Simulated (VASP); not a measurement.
# AgBiSeS (P1) in VASP: a series of runs, part 2 of 2

VASP 6.6.1. The steps go on from the part before.

### Step 3. Single point, LDA

This run uses another cell than the first one, of 23.98 Å³/atom.

Contents of INCAR:

```
PREC     = Accurate       # precision mode
ENCUT    = 500            # plane-wave cutoff, eV
EDIFF    = 1E-6           # SCF threshold, eV
ISMEAR   = -1             # smearing method
SIGMA    = 0.1            # smearing width, eV
LREAL    = F              # projectors in reciprocal space
LASPH    = T              # aspherical terms in the spheres
NELM     = 120            # most SCF steps
ALGO     = Normal         # electronic algorithm
ISIF     = 2              # what is computed and relaxed
LWAVE    = F              # write WAVECAR
LCHARG   = T              # write CHGCAR
GGA      = CA             # functional
LELF     = T              # ELF
LVHAR    = T            
NBANDS   = 27             # bands
GGA_COMPAT= F
```

Contents of KPOINTS:

```
regular mesh
0
Gamma
  4 4 2
```

Contents of POSCAR:

```
AgBiSeS
1.0
    4.0242500000      0.0000000000      0.0000000000
    0.0000000000      4.0242500000      0.0000000000
    0.0000000000      0.0000000000      5.9223500000
Ag Bi Se S
1 1 1 1
Direct
    0.9744600000      0.0326200000      0.9894700000
    0.4992700000      0.4909000000      0.4958100000
    0.4985300000      0.4964224675      0.9945500000
    0.9836100000      0.9943400000      0.4985100000
```

Potentials or basis: VASP PAW LDA potentials, release 64 (Ag, Bi_d, Se, S).

The run is started by

```sh
$ cat potpaw_LDA.64/Ag/POTCAR potpaw_LDA.64/Bi_d/POTCAR potpaw_LDA.64/Se/POTCAR potpaw_LDA.64/S/POTCAR > POTCAR
$ mpirun -np 1 vasp_std > vasp.out
```

OUTCAR:

```text
PREC = Accurate
   ENCUT = 500
   EDIFF = 1E-6
   ISMEAR = -1
   LREAL = F
   LASPH = T
   NELM = 120
   ISIF = 2
   GGA = CA

 ion  position               nearest neighbor table
   1  0.974  0.033  0.989-   3 2.67   3 2.82   3 2.89   4 2.91   3 3.02   4 3.02
   2  0.499  0.491  0.496-   4 2.79   4 2.81   4 2.88   4 2.90   3 2.95   3 2.97
   3  0.499  0.496  0.995-   1 2.67   1 2.82   1 2.89   2 2.95   2 2.97   1 3.02
   4  0.984  0.994  0.499-   2 2.79   2 2.81   2 2.88   2 2.90   1 2.91   1 3.02

  LATTYP: Found a simple tetragonal cell.
 ALAT       =     4.0242500000
 C/A-ratio  =     1.4716655277

  Lattice vectors:

 A1 = (   4.0242500000,   0.0000000000,   0.0000000000)
 A2 = (   0.0000000000,   4.0242500000,   0.0000000000)
 A3 = (   0.0000000000,   0.0000000000,   5.9223500000)

Analysis of symmetry for initial positions (statically):
=====================================================================
 Subroutine PRICEL returns:
 Original cell was already a primitive cell.

 Routine SETGRP: Setting up the symmetry group for a
 simple tetragonal supercell.

 Subroutine GETGRP returns: Found  1 space group operations
 (whereof  1 operations were pure point group operations)
 out of a pool of 16 trial point group operations.

The static configuration has the point symmetry C_1 .

Analysis of symmetry for dynamics (positions and initial velocities):
=====================================================================
 Subroutine PRICEL returns:
 Original cell was already a primitive cell.

 Routine SETGRP: Setting up the symmetry group for a
 simple tetragonal supercell.

 Subroutine GETGRP returns: Found  1 space group operations
 (whereof  1 operations were pure point group operations)
 out of a pool of 16 trial point group operations.

The dynamic configuration has the point symmetry C_1 .

 Subroutine INISYM returns: Found  1 space group operations
 (whereof  1 operations are pure point group operations),
 and found     1 'primitive' translations

----------------------------------------------------------------------------------------

                                     Primitive cell

  volume of cell :      95.9100

  direct lattice vectors                    reciprocal lattice vectors
     4.024250000  0.000000000  0.000000000     0.248493508  0.000000000  0.000000000
     0.000000000  4.024250000  0.000000000     0.000000000  0.248493508  0.000000000
     0.000000000  0.000000000  5.922350000     0.000000000  0.000000000  0.168851892

  length of vectors
     4.024250000  4.024250000  5.922350000     0.248493508  0.248493508  0.168851892

  position of ions in fractional coordinates (direct lattice)
     0.974460000  0.032620000  0.989470000
     0.499270000  0.490900000  0.495810000
     0.498530000  0.496422467  0.994550000
     0.983610000  0.994340000  0.498510000

  ion indices of the primitive-cell ions
   primitive index   ion index
                 1           1
                 2           2
                 3           3
                 4           4

----------------------------------------------------------------------------------------

 KPOINTS: regular mesh

Automatic generation of k-mesh.
 Grid dimensions read from file:
 generate k-points for:    4    4    2

 Generating k-lattice:

  Cartesian coordinates                     Fractional coordinates (reciprocal lattice)
     0.062123377  0.000000000  0.000000000     0.250000000  0.000000000  0.000000000
     0.000000000  0.062123377  0.000000000     0.000000000  0.250000000  0.000000000
     0.000000000  0.000000000  0.084425946     0.000000000  0.000000000  0.500000000

  Length of vectors
     0.062123377  0.062123377  0.084425946

  Shift w.r.t. Gamma in fractional coordinates (k-lattice)
     0.000000000  0.000000000  0.000000000

 Subroutine IBZKPT returns following result:
 ===========================================

 Found     20 irreducible k-points:

 Following reciprocal coordinates:
            Coordinates               Weight
  0.000000  0.000000  0.000000      1.000000
  0.250000  0.000000  0.000000      2.000000
  0.000000  0.250000  0.000000      2.000000
  0.500000  0.000000  0.000000      1.000000
  0.000000  0.500000  0.000000      1.000000
  0.250000  0.250000  0.000000      2.000000
[... 12 lines left out ...]
 -0.250000  0.500000  0.500000      2.000000
  0.500000  0.500000  0.500000      1.000000
   k-points           NKPTS =     20   k-points in BZ     NKDIM =     20   number of bands    NBANDS=     27
   number of dos      NEDOS =    301   number of ions     NIONS =      4
   total plane-waves  NPLWV =  43200
   dimension x,y,z NGX =    30 NGY =   30 NGZ =   48
   dimension x,y,z NGXF=    60 NGYF=   60 NGZF=   96
   ions per type =               1   1   1   1
   NGX,Y,Z   is equivalent  to a cutoff of  12.39, 12.39, 13.47 a.u.
   NGXF,Y,Z  is equivalent  to a cutoff of  24.79, 24.79, 26.95 a.u.
 SYSTEM =  unknown system
   PREC   = accura    normal or accurate (medium, high low for compatibility)
   ISTART =      0    job   : 0-new  1-cont  2-samecut
   ICHARG =      2    charge: 1-file 2-atom 10-const
   ISPIN  =      1    spin polarized calculation?
   LNONCOLLINEAR =      F non collinear calculations
   LSORBIT =      F    spin-orbit coupling
   LASPH  =      T    aspherical Exc in radial PAW
   ENCUT  =  500.0 eV  36.75 Ry    6.06 a.u.   7.34  7.34 10.80*2*pi/ulx,y,z
   NELM   =    120;   NELMIN=  2; NELMDL= -5     # of ELM steps
   EDIFF  = 0.1E-05   stopping-criterion for ELM
   LREAL  =      F    real-space projection
   EDIFFG = 0.1E-04   stopping-criterion for IOM
   NSW    =      0    number of steps for IOM
   IBRION =     -1    ionic relax: 0-MD 1-quasi-New 2-CG
   NFREE  =      0    steps in history (QN), initial steepest desc. (CG)
   ISIF   =      2    stress and relaxation
   ISYM   =      2    0-nonsym 1-usesym 2-fastsym
   POTIM  = 0.5000    time-step for ionic-motion
   TEBEG  =    0.0;   TEEND  =   0.0 temperature during run
   PSTRESS=    0.0 pullay stress
   NELECT =      38.0000    total number of electrons
   NUPDOWN=      -1.0000    fix difference up-down
   EMIN   =  10.00;   EMAX   =-10.00  energy-range for DOS
   EFERMI =   0.00;   METHOD = LEGACY
   ISMEAR =    -1;   SIGMA  =   0.10  broadening in eV -4-tet -1-fermi 0-gaus
   EFERMI_NEDOS =   21; number of points for ismear=-14 and -15
   IALGO  =     38    algorithm
   IMIX   =      4    mixing-type and parameters
     AMIX     =   0.40;   BMIX     =  1.00
     AMIX_MAG =   1.60;   BMIX_MAG =  1.00
  volume/ion in A,a.u.               =      23.98       161.81
  Fermi-wavevector in a.u.,A,eV,Ry     =   1.202397  2.272202 19.670753  1.445760
  Thomas-Fermi vector in A             =   2.338180
   LORBIT       =      0    0 simple, 1 ext, 2 COOP (PROOUT), +10 PAW based schemes
   GGA     = CA    functional components
   LHFCALC =     F    Hartree Fock is set to
   AEXX    =    0.0000 exact exchange contribution
   IVDW    =     0    specifies the selected vdW correction
   LEPSILON=     F    determine dielectric tensor
   LRPA    =     F    only Hartree local field effects (RPA)
 non-spin polarized calculation
  energy-cutoff  :      500.00
  volume of cell :       95.91
 maximum number of plane-waves:      2458
 NGX is ok and might be reduce to    30
   NGX = 15   NGY = 15   NGZ = 21

 number of electron      38.0000006 magnetization

 Free energy of the ion-electron system (eV)
  ---------------------------------------------------
  ext. energy  EPLUGINS =         0.00000000
  ---------------------------------------------------
  free energy    TOTEN  =       -17.36900646 eV

  energy without entropy =      -17.29846956  energy(sigma->0) =      -17.33373801

 E-fermi :   5.4707     XC(G=0): -10.3942

 val. band max:        5.4448280347   @ k =   0.0000   0.5000   0.0000
 cond. band min:       5.7108589882   @ k =   0.5000   0.2500   0.5000
 fundamental gap:      0.2660309535
 Fermi energy:         5.4706934840

 k-point     1 :       0.0000    0.0000    0.0000
  band No.  band energies     occupation
      1     -17.8219      2.00000
      2     -17.8042      2.00000
      3     -17.8005      2.00000
      4     -17.7632      2.00000
      5     -17.7622      2.00000
      6      -8.9673      2.00000
[... 19 lines left out ...]
     26      13.0341      0.00000
     27      13.7419      0.00000
[... 547 lines left out ...]
      5     -17.7676      2.00000
      6      -6.7999      2.00000
[... 19 lines left out ...]
     26      11.5763      0.00000
     27      14.3146      0.00000

------------------------ aborting loop because EDIFF is reached ----------------------------------------

  FORCE on cell =-STRESS in cart. coord.  units (eV):
  Direction    XX          YY          ZZ          XY          YZ          ZX
  --------------------------------------------------------------------------------------
  -------------------------------------------------------------------------------------
  Total       -3.8879174     -3.9002441     -0.4540983     -0.2358336      0.0000468     -0.0150171
  in kB      -64.9476794    -65.1535960     -7.5857146     -3.9396007      0.0007813     -0.2508599
  external PRESSURE =     -45.8956634 kB  Pullay stress =       0.0000000 kB

 VOLUME and BASIS-vectors are now :
 -----------------------------------------------------------------------------
  energy-cutoff  :      500.00
  volume of cell :       95.91
      direct lattice vectors                 reciprocal lattice vectors
     4.024250000  0.000000000  0.000000000     0.248493508  0.000000000  0.000000000
     0.000000000  4.024250000  0.000000000     0.000000000  0.248493508  0.000000000
     0.000000000  0.000000000  5.922350000     0.000000000  0.000000000  0.168851892

 POSITION                                       TOTAL-FORCE (eV/Angst)
 -----------------------------------------------------------------------------------
      3.92147      0.13127      5.85999         0.176784     -0.186197      0.004311
      2.00919      1.97550      2.93636        -0.031814      0.048192     -0.008255
      2.00621      1.99773      5.89007        -0.121740      0.242388      0.001671
      3.95829      4.00147      2.95235        -0.023230     -0.104383      0.002273
 -----------------------------------------------------------------------------------
    total drift:                                0.000094     -0.000191     -0.000058

  FREE ENERGIE OF THE ION-ELECTRON SYSTEM (eV)
  ---------------------------------------------------
  free  energy   TOTEN  =       -17.3690064637 eV

  energy  without entropy=      -17.2984695622  energy(sigma->0) =      -17.33373801
```

Run time: 67 s. Hardware: 1 thread of Intel Xeon (Emerald Rapids), shared host; peak memory 0.2 GiB.

Results:

* Free energy: -17.3690 eV
* Pressure: -4.6 GPa
* Largest force: 0.271 eV/Å
* Band gap on the k mesh: zero (bands 19 and 20 overlap by 0.02 eV)

Forces on the atoms (eV/Å):
```
Ag   0.177 -0.186  0.004
Bi  -0.032  0.048 -0.008
Se  -0.122  0.242  0.002
S   -0.023 -0.104  0.002
```

Stress tensor (GPa, compression positive):
```
-6.49 -0.39 -0.03
-0.39 -6.52  0.00
-0.03  0.00 -0.76
```

Levels at points of the mesh, in eV from the Fermi level:
```
           k point  band 17  band 18  band 19  band 20  band 21  band 22
(0.00, 0.00, 0.00)    -1.56    -1.03    -1.02     0.94     3.73     4.35
(0.50, 0.00, 0.00)    -2.29    -1.33    -0.06    -0.06     1.45     4.16
(0.00, 0.50, 0.00)    -2.34    -1.34    -0.03    -0.03     1.47     4.17
(0.50, 0.50, 0.00)    -2.67    -2.62    -2.55     0.95     4.42     4.46
(0.00, 0.00, 0.50)    -1.45    -1.20    -1.19     0.83     2.99     3.68
(0.50, 0.00, 0.50)    -0.46    -0.22    -0.10    -0.04     0.34     0.76
(0.00, 0.50, 0.50)    -0.44    -0.25    -0.09    -0.03     0.36     0.80
(0.50, 0.50, 0.50)    -2.96    -1.99    -0.72     0.68     2.91     4.59
```

Caveat: the k points lie up to 0.53 Å⁻¹ apart; spin-orbit coupling is left out, which moves the levels of the heavy elements.

The gap in the log of VASP goes by the Fermi energy; the results here count the filled bands.